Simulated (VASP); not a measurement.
# AcSb (P6_3mc) in VASP: single point with PBEsol

Aim: the single point of AcSb with PBEsol.

Everything below comes from runs of VASP 6.6.1. Logs are shortened: lines on timing, memory, paths and dates and some standing lists are left out, and cuts for length are marked.

### Step 1. The cell of the first run

The structure is hexagonal, space group P6_3mc (No. 186). The conventional cell has a = 5.334 Å, b = 5.334 Å, c = 8.736 Å, α = 90.00°, β = 90.00°, γ = 120.00°. Ac (site symmetry 3m) has 4 Sb at 3.27 Å within 4.3 Å. Sb (site symmetry 3m) has 4 Ac at 3.27 Å within 4.3 Å.

### Step 2. Single point, PBEsol

INCAR reads:

```
ALGO = Normal
EDIFF = 1E-7
ENCUT = 520
GGA = PS
ISIF = 2
ISMEAR = 0
LASPH = T
LCHARG = T
LELF = T
LREAL = F
LVHAR = T
LWAVE = F
NBANDS = 24
NELM = 100
PREC = Accurate
SIGMA = 0.05
```

KPOINTS reads:

```
k-points
0
Gamma
  4 4 2
```

POSCAR reads:

```
AcSb
1.0
    5.3340782640      0.0000000000      0.0000000000
   -2.6670391320      4.6194472824      0.0000000000
    0.0000000000      0.0000000000      8.7359886436
Ac Sb
2 2
Direct
    0.6666666667      0.3333333333      0.0000000000
    0.3333333333      0.6666666667      0.5000000000
    0.6666666667      0.3333333333      0.6252000000
    0.3333333333      0.6666666667      0.1252000000
```

Potentials or basis: VASP PAW PBE potentials, release 64 (Ac, Sb).

Command:

```
$ cat potpaw_PBE.64/Ac/POTCAR potpaw_PBE.64/Sb/POTCAR > POTCAR
$ mpirun -np 1 vasp_std > vasp.out
```

OUTCAR:

```text
EDIFF = 1E-7
   ENCUT = 520
   GGA = PS
   ISIF = 2
   ISMEAR = 0
   LASPH = T
   LREAL = F
   NELM = 100
   PREC = Accurate

 ion  position               nearest neighbor table
   1  0.667  0.333  0.000-   4 3.27   4 3.27   4 3.27   3 3.27
   2  0.333  0.667  0.500-   3 3.27   3 3.27   3 3.27   4 3.27
   3  0.667  0.333  0.625-   2 3.27   2 3.27   2 3.27   1 3.27
   4  0.333  0.667  0.125-   1 3.27   1 3.27   1 3.27   2 3.27

  LATTYP: Found a hexagonal cell.
 ALAT       =     5.3340782640
 C/A-ratio  =     1.6377691161

  Lattice vectors:

 A1 = (   5.3340782640,   0.0000000000,   0.0000000000)
 A2 = (  -2.6670391320,   4.6194472824,   0.0000000000)
 A3 = (   0.0000000000,   0.0000000000,   8.7359886436)

Analysis of symmetry for initial positions (statically):
=====================================================================
 Subroutine PRICEL returns:
 Original cell was already a primitive cell.

 Routine SETGRP: Setting up the symmetry group for a
 hexagonal supercell.

 Subroutine GETGRP returns: Found 12 space group operations
 (whereof  6 operations were pure point group operations)
 out of a pool of 24 trial point group operations.

The static configuration has the point symmetry C_3v.
 The point group associated with its full space group is C_6v.

Analysis of symmetry for dynamics (positions and initial velocities):
=====================================================================
 Subroutine PRICEL returns:
 Original cell was already a primitive cell.

 Routine SETGRP: Setting up the symmetry group for a
 hexagonal supercell.

 Subroutine GETGRP returns: Found 12 space group operations
 (whereof  6 operations were pure point group operations)
 out of a pool of 24 trial point group operations.

The dynamic configuration has the point symmetry C_3v.
 The point group associated with its full space group is C_6v.

 Subroutine INISYM returns: Found 12 space group operations
 (whereof  6 operations are pure point group operations),
 and found     1 'primitive' translations

----------------------------------------------------------------------------------------

                                     Primitive cell

  volume of cell :     215.2591

[... 65 lines left out ...]
 SYSTEM =  unknown system
   PREC   = accura    normal or accurate (medium, high low for compatibility)
   ISTART =      0    job   : 0-new  1-cont  2-samecut
   ICHARG =      2    charge: 1-file 2-atom 10-const
   ISPIN  =      1    spin polarized calculation?
   LNONCOLLINEAR =      F non collinear calculations
   LSORBIT =      F    spin-orbit coupling
   LASPH  =      T    aspherical Exc in radial PAW
   ENCUT  =  520.0 eV  38.22 Ry    6.18 a.u.   9.92  9.92 16.24*2*pi/ulx,y,z
   NELM   =    100;   NELMIN=  2; NELMDL= -5     # of ELM steps
   EDIFF  = 0.1E-06   stopping-criterion for ELM
   LREAL  =      F    real-space projection
   EDIFFG = 0.1E-05   stopping-criterion for IOM
   NSW    =      0    number of steps for IOM
   IBRION =     -1    ionic relax: 0-MD 1-quasi-New 2-CG
   NFREE  =      0    steps in history (QN), initial steepest desc. (CG)
   ISIF   =      2    stress and relaxation
   ISYM   =      2    0-nonsym 1-usesym 2-fastsym
   POTIM  = 0.5000    time-step for ionic-motion
   TEBEG  =    0.0;   TEEND  =   0.0 temperature during run
   PSTRESS=    0.0 pullay stress
   NELECT =      32.0000    total number of electrons
   NUPDOWN=      -1.0000    fix difference up-down
   EMIN   =  10.00;   EMAX   =-10.00  energy-range for DOS
[... 5 lines left out ...]
     AMIX     =   0.40;   BMIX     =  1.00
     AMIX_MAG =   1.60;   BMIX_MAG =  1.00
  volume/ion in A,a.u.               =      53.81       363.16
  Fermi-wavevector in a.u.,A,eV,Ry     =   0.867237  1.638840 10.232936  0.752100
  Thomas-Fermi vector in A             =   1.985742
   LORBIT       =      0    0 simple, 1 ext, 2 COOP (PROOUT), +10 PAW based schemes
   GGA     = PS    functional components
   LHFCALC =     F    Hartree Fock is set to
   AEXX    =    0.0000 exact exchange contribution
   IVDW    =     0    specifies the selected vdW correction
   LEPSILON=     F    determine dielectric tensor
   LRPA    =     F    only Hartree local field effects (RPA)
 non-spin polarized calculation
 Gauss-broadening in eV      SIGMA  =   0.05
  energy-cutoff  :      520.00
  volume of cell :      215.26
 maximum number of plane-waves:      5828
 NGX is ok and might be reduce to    40
   NGX = 19   NGY = 19   NGZ = 33

 number of electron      31.9999999 magnetization

 Free energy of the ion-electron system (eV)
  ---------------------------------------------------
  ext. energy  EPLUGINS =         0.00000000
  ---------------------------------------------------
  free energy    TOTEN  =       -20.63606918 eV

  energy without entropy =      -20.63606918  energy(sigma->0) =      -20.63606918

 E-fermi :   2.7499     XC(G=0):  -7.7550

 val. band max:        2.4864080968   @ k =   0.5000  -0.0000   0.0000
 cond. band min:       3.9295557918   @ k =   0.0000   0.0000   0.0000
 fundamental gap:      1.4431476950
 Fermi energy:         2.7498972778

 k-point     1 :       0.0000    0.0000    0.0000
  band No.  band energies     occupation
      1     -32.6439      2.00000
      2     -32.6420      2.00000
      3     -12.4469      2.00000
      4     -12.3212      2.00000
      5     -12.3212      2.00000
      6     -12.3033      2.00000
[... 205 lines left out ...]
     23       6.2236      0.00000
     24       6.2236      0.00000

------------------------ aborting loop because EDIFF is reached ----------------------------------------

  FORCE on cell =-STRESS in cart. coord.  units (eV):
  Direction    XX          YY          ZZ          XY          YZ          ZX
  --------------------------------------------------------------------------------------
  -------------------------------------------------------------------------------------
  Total       -1.7937685     -1.7937685     -2.9060000      0.0000000      0.0000000      0.0000000
  in kB      -13.3510529    -13.3510529    -21.6294133      0.0000000      0.0000000      0.0000000
  external PRESSURE =     -16.1105063 kB  Pullay stress =       0.0000000 kB

 VOLUME and BASIS-vectors are now :
 -----------------------------------------------------------------------------
  energy-cutoff  :      520.00
  volume of cell :      215.26
      direct lattice vectors                 reciprocal lattice vectors
     5.334078264  0.000000000  0.000000000     0.187473815  0.108238057  0.000000000
    -2.667039132  4.619447282  0.000000000     0.000000000  0.216476115  0.000000000
     0.000000000  0.000000000  8.735988644     0.000000000  0.000000000  0.114469013

 POSITION                                       TOTAL-FORCE (eV/Angst)
 -----------------------------------------------------------------------------------
      2.66704      1.53982      0.00000         0.000000     -0.000000      0.095960
     -0.00000      3.07963      4.36799        -0.000000      0.000000      0.095960
      2.66704      1.53982      5.46174         0.000000     -0.000000     -0.095960
     -0.00000      3.07963      1.09375        -0.000000      0.000000     -0.095960
 -----------------------------------------------------------------------------------
    total drift:                                0.000000     -0.000000     -0.000206

  FREE ENERGIE OF THE ION-ELECTRON SYSTEM (eV)
  ---------------------------------------------------
  free  energy   TOTEN  =       -20.6360691811 eV

  energy  without entropy=      -20.6360691811  energy(sigma->0) =      -20.63606918
```

OSZICAR:

```text
N       E                     dE             d eps       ncg     rms          rms(c)
DAV:   1     0.303735039997E+03    0.30374E+03   -0.11152E+04   384   0.108E+03
DAV:   2     0.231099814407E+02   -0.28063E+03   -0.27412E+03   464   0.299E+02
DAV:   3    -0.169645818148E+02   -0.40075E+02   -0.39097E+02   576   0.107E+02
DAV:   4    -0.216905466406E+02   -0.47260E+01   -0.47145E+01   736   0.344E+01
DAV:   5    -0.218227281210E+02   -0.13218E+00   -0.13201E+00   544   0.554E+00    0.153E+01
DAV:   6    -0.207457335421E+02    0.10770E+01   -0.21254E+00   608   0.493E+00    0.945E+00
DAV:   7    -0.206654656128E+02    0.80268E-01   -0.18389E+00   576   0.455E+00    0.186E+00
DAV:   8    -0.206355126032E+02    0.29953E-01   -0.44701E-01   488   0.233E+00    0.323E-01
DAV:   9    -0.206349324118E+02    0.58019E-03   -0.33104E-02   512   0.102E+00    0.236E-01
DAV:  10    -0.206356087456E+02   -0.67633E-03   -0.27530E-03   712   0.205E-01    0.171E-01
DAV:  11    -0.206360650494E+02   -0.45630E-03   -0.82192E-04   624   0.133E-01    0.292E-02
DAV:  12    -0.206360582947E+02    0.67547E-05   -0.63318E-05   600   0.302E-02    0.203E-02
DAV:  13    -0.206360681332E+02   -0.98385E-05   -0.20881E-05   560   0.226E-02    0.108E-02
DAV:  14    -0.206360690992E+02   -0.96606E-06   -0.20544E-06   608   0.727E-03    0.183E-03
DAV:  15    -0.206360691811E+02   -0.81828E-07   -0.74572E-07   496   0.319E-03
   1 F= -.20636069E+02 E0= -.20636069E+02  d E =-.230006E-14
```

stdout:

```text
POSCAR found type information on POSCAR AcSb
 POSCAR found :  2 types and       4 ions
 scaLAPACK will be used
 -----------------------------------------------------------------------------
|                                                                             |
|                                                                             |
|     You enforced a specific xc type in the INCAR file but a different       |
|     I HOPE YOU KNOW WHAT YOU ARE DOING!                                     |
|                                                                             |
 -----------------------------------------------------------------------------

 LDA part: xc-table for (Slater+PW92), standard interpolation
 POSCAR, INCAR and KPOINTS ok, starting setup
 FFT: planning ... GRIDC
 FFT: planning ... GRID_SOFT
 FFT: planning ... GRID
 WAVECAR not read
 entering main loop
```

Wall time 39 s (1 thread of Intel Xeon 6975P-C (Granite Rapids), shared host); peak memory 0.34 GiB.

Results:

| Item | Value |
| --- | --- |
| Free energy | -20.6361 eV |
| Pressure | -1.6 GPa |
| Largest force | 0.096 eV/Å |
| Band gap on the k mesh | 1.44 eV (least direct gap 1.61 eV) |

Forces on the atoms (eV/Å):
```
Ac   0.000  0.000  0.096
Ac   0.000  0.000  0.096
Sb   0.000  0.000 -0.096
Sb   0.000  0.000 -0.096
```

Stress tensor (GPa, compression positive):
```
-1.34  0.00  0.00
 0.00 -1.34  0.00
 0.00  0.00 -2.16
```

Caveat: the PAW data sets were made with another functional, which shifts forces and pressure a little; spin-orbit coupling is left out, which moves the levels of the heavy elements. A k mesh can miss the band edges.
